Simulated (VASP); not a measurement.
# B (P4/mmm) in VASP: further runs, part 2 of 2

VASP 6.6.1. The steps go on from the part before.

## 4. Single point, PBE0

POSCAR reads:

```
B
1.0
    2.3461100000      0.0000000000      0.0000000000
    0.0000000000      2.3461100000      0.0000000000
    0.0000000000      0.0000000000      1.5857900000
B
1
Direct
    0.5000000000      0.5000000000      0.5000000000
```

INCAR.step1 reads:

```
PREC = Accurate
ENCUT = 420
EDIFF = 1E-5
ISMEAR = -1
SIGMA = 0.05
LREAL = False
LASPH = True
NELM = 120
ALGO = Normal
ISIF = 2
LWAVE = True
LCHARG = False
NBANDS = 8
GGA = PE
GGA_COMPAT = False
```

INCAR.step2 reads:

```
PREC = Accurate
ENCUT = 420
EDIFF = 1E-6
ISMEAR = -1
SIGMA = 0.05
LREAL = False
LASPH = True
NELM = 120
ALGO = Normal
ISIF = 2
LWAVE = False
LCHARG = False
GGA = PE
LHFCALC = True
AEXX = 0.25
PRECFOCK = Normal
NBANDS = 8
ISTART = 1
GGA_COMPAT = False
```

KPOINTS reads:

```
Automatic mesh
0
Gamma
  6 6 8
```

Launch:

```bash
cat potpaw_PBE.64/B/POTCAR > POTCAR
cp INCAR.step1 INCAR
mpirun -np 1 vasp_std > vasp.out
cp INCAR.step2 INCAR
mpirun -np 1 vasp_std > vasp.out
```

Wall time 87 s (1 thread of Intel Xeon 8481C, shared host); peak memory 0.11 GiB.

It converged, with:

```
Free energy            : -6.5963 eV
Pressure               : -2.1 GPa
Band gap on the k mesh : zero (an odd number of electrons rules out a gap without spin polarisation)
```

Stress tensor (GPa, compression positive):
```
-0.77  0.00  0.00
 0.00 -0.77  0.00
 0.00  0.00 -4.72
```

Levels at points of the mesh, in eV from the Fermi level:
| k point | band 1 | band 2 | band 3 | band 4 | band 5 |
| --- | --- | --- | --- | --- | --- |
| (0.00, 0.00, 0.00) | -16.04 | 6.14 | 6.14 | 15.84 | 16.97 |
| (0.50, 0.00, 0.00) | -10.83 | -8.52 | 8.18 | 21.70 | 21.71 |
| (0.50, 0.50, 0.00) | -5.39 | -4.82 | -4.82 | 6.11 | 30.52 |
| (0.00, 0.00, 0.50) | -7.12 | 2.65 | 15.92 | 15.92 | 23.21 |
| (0.50, 0.00, 0.50) | -4.88 | 5.92 | 8.59 | 12.14 | 17.26 |
| (0.50, 0.50, 0.50) | -3.01 | 8.58 | 8.58 | 15.62 | 16.78 |

Caveat: the k points lie up to 0.50 Å⁻¹ apart, too coarse for converged energies and pressures of a metal; the PAW data sets were made with another functional, which shifts forces and pressure a little; an odd number of electrons without spin polarisation forces a metal; a magnetic or distorted state may lie lower.

## 5. Single point, PBE-based screened hybrid with 25 % exact exchange

POSCAR is that of step 4.

INCAR.step1 is that of step 4.

Changes to INCAR.step2 since step 4:

```diff
@@ -15,2 +15,3 @@
 AEXX = 0.25
+HFSCREEN = 0.2
 PRECFOCK = Normal
```

KPOINTS reads:

```
regular mesh
0
Gamma
  6 6 8
```

Potentials or basis: VASP PAW PBE potentials, release 64 (B).

Launch:

```bash
cat potpaw_PBE.64/B/POTCAR > POTCAR
cp INCAR.step1 INCAR
mpirun -np 1 vasp_std > vasp.out
cp INCAR.step2 INCAR
mpirun -np 1 vasp_std > vasp.out
```

OUTCAR:

```text
PREC = Accurate
   ENCUT = 420
   EDIFF = 1E-6
   ISMEAR = -1
   LREAL = False
   LASPH = True
   NELM = 120
   ISIF = 2
   GGA = PE
   LHFCALC = True
   AEXX = 0.25
   HFSCREEN = 0.2
   PRECFOCK = Normal
   ISTART = 1

 ion  position               nearest neighbor table
   1  0.500  0.500  0.500-

  LATTYP: Found a simple tetragonal cell.
 ALAT       =     2.3461100000
 C/A-ratio  =     0.6759231238

  Lattice vectors:

 A1 = (   2.3461100000,   0.0000000000,   0.0000000000)
 A2 = (   0.0000000000,   2.3461100000,   0.0000000000)
 A3 = (   0.0000000000,   0.0000000000,   1.5857900000)

Analysis of symmetry for initial positions (statically):
=====================================================================
 Subroutine PRICEL returns:
 Original cell was already a primitive cell.

 Routine SETGRP: Setting up the symmetry group for a
[... 170 lines left out ...]
  free energy    TOTEN  =        -6.26986982 eV

  energy without entropy =       -6.26626076  energy(sigma->0) =       -6.26806529

 E-fermi :   4.6728     XC(G=0):  -9.0812

 val. band max:        4.6247359244   @ k =   0.3333   0.3333   0.1250
 cond. band min:       5.1350211245   @ k =   0.5000   0.3333   0.1250
 fundamental gap:      0.5102852002
 Fermi energy:         4.6727805469

 k-point     1 :       0.0000    0.0000    0.0000
  band No.  band energies     occupation
      1     -10.9706      2.00000
      2      10.3998      0.00000
      3      10.3998      0.00000
      4      20.1122      0.00000
      5      21.2415      0.00000
      6      33.3055      0.00000
      7      42.1900      0.00000
      8      42.1900      0.00000
[... 243 lines left out ...]
 k-point    24 :       0.5000    0.0000    0.2500
  band No.  band energies     occupation
      1      -3.4422      2.00000
      2       0.7067      2.00000
      3      15.7547      0.00000
      4      19.7384      0.00000
      5      28.3278      0.00000
      6      32.2853      0.00000
      7      32.9431      0.00000
      8      34.3194      0.00000

 [... further k-points ...]

------------------------ aborting loop because EDIFF is reached ----------------------------------------

  FORCE on cell =-STRESS in cart. coord.  units (eV):
  Direction    XX          YY          ZZ          XY          YZ          ZX
  --------------------------------------------------------------------------------------
  -------------------------------------------------------------------------------------
  Total        0.0739866      0.0739866     -0.3387759      0.0000000      0.0000000      0.0000000
  in kB       13.5806800     13.5806800    -62.1842934      0.0000000      0.0000000      0.0000000
  external PRESSURE =     -11.6743111 kB  Pullay stress =       0.0000000 kB

 VOLUME and BASIS-vectors are now :
 -----------------------------------------------------------------------------
  energy-cutoff  :      420.00
  volume of cell :        8.73
      direct lattice vectors                 reciprocal lattice vectors
     2.346110000  0.000000000  0.000000000     0.426237474  0.000000000  0.000000000
     0.000000000  2.346110000  0.000000000     0.000000000  0.426237474  0.000000000
     0.000000000  0.000000000  1.585790000     0.000000000  0.000000000  0.630600521

 POSITION                                       TOTAL-FORCE (eV/Angst)
 -----------------------------------------------------------------------------------
      1.17305      1.17305      0.79290         0.000000      0.000000      0.000000
 -----------------------------------------------------------------------------------
    total drift:                               -0.000000      0.000000     -0.000000

  FREE ENERGIE OF THE ION-ELECTRON SYSTEM (eV)
  ---------------------------------------------------
  free  energy   TOTEN  =        -6.2698698196 eV

  energy  without entropy=       -6.2662607640  energy(sigma->0) =       -6.26806529
```

OUTCAR.step1:

```text
PREC = Accurate
   ENCUT = 420
   EDIFF = 1E-5
   ISMEAR = -1
   LREAL = False
[... 481 lines left out ...]

 POSITION                                       TOTAL-FORCE (eV/Angst)
 -----------------------------------------------------------------------------------
      1.17305      1.17305      0.79290         0.000000      0.000000      0.000000
 -----------------------------------------------------------------------------------
    total drift:                                0.000000      0.000000      0.000000

  FREE ENERGIE OF THE ION-ELECTRON SYSTEM (eV)
  ---------------------------------------------------
  free  energy   TOTEN  =        -5.6523693622 eV

  energy  without entropy=       -5.6491301769  energy(sigma->0) =       -5.65074977
```

Run time: 71 s. Hardware: 1 thread of Intel Xeon 8481C, shared host; peak memory 0.2 GiB.

Results:

* Free energy: -6.2699 eV
* Pressure: -1.2 GPa
* Band gap on the k mesh: zero (an odd number of electrons rules out a gap without spin polarisation)

Caveat: the k points lie up to 0.50 Å⁻¹ apart, too coarse for converged energies and pressures of a metal; the PAW data sets were made with another functional, which shifts forces and pressure a little; an odd number of electrons without spin polarisation forces a metal; a magnetic or distorted state may lie lower.

## 6. Summary

| level | k mesh | share of exact exchange | screening parameter | gap on the mesh (eV) | pressure (GPa) |
| --- | --- | --- | --- | --- | --- |
| B3LYP | 6 × 6 × 9 | 0.2 | - | none | 1.6 |
| PBE-based screened hybrid with 30 % exact exchange | 6 × 6 × 8 | 0.3 | 0.2 1/Å | none | -1.4 |
| PBE0 | 6 × 6 × 8 | 0.25 | - | none | -2.1 |
| PBE-based screened hybrid with 25 % exact exchange | 6 × 6 × 8 | 0.25 | 0.2 1/Å | none | -1.2 |

Alike in all rows: task single point; potentials or basis VASP PAW PBE potentials, release 64 (B); no spin polarisation; cell as given; cutoff (eV) 420; smearing fermi-dirac 0.05 eV.

Caveats: all runs use coarse meshes; the PAW data sets were made with another functional, which shifts forces and pressure a little; an odd number of electrons without spin polarisation forces a metal; a magnetic or distorted state may lie lower.

Absolute energies hang on the potentials; compare differences alone.

The gap in the log of VASP goes by the Fermi energy; the results here count the filled bands.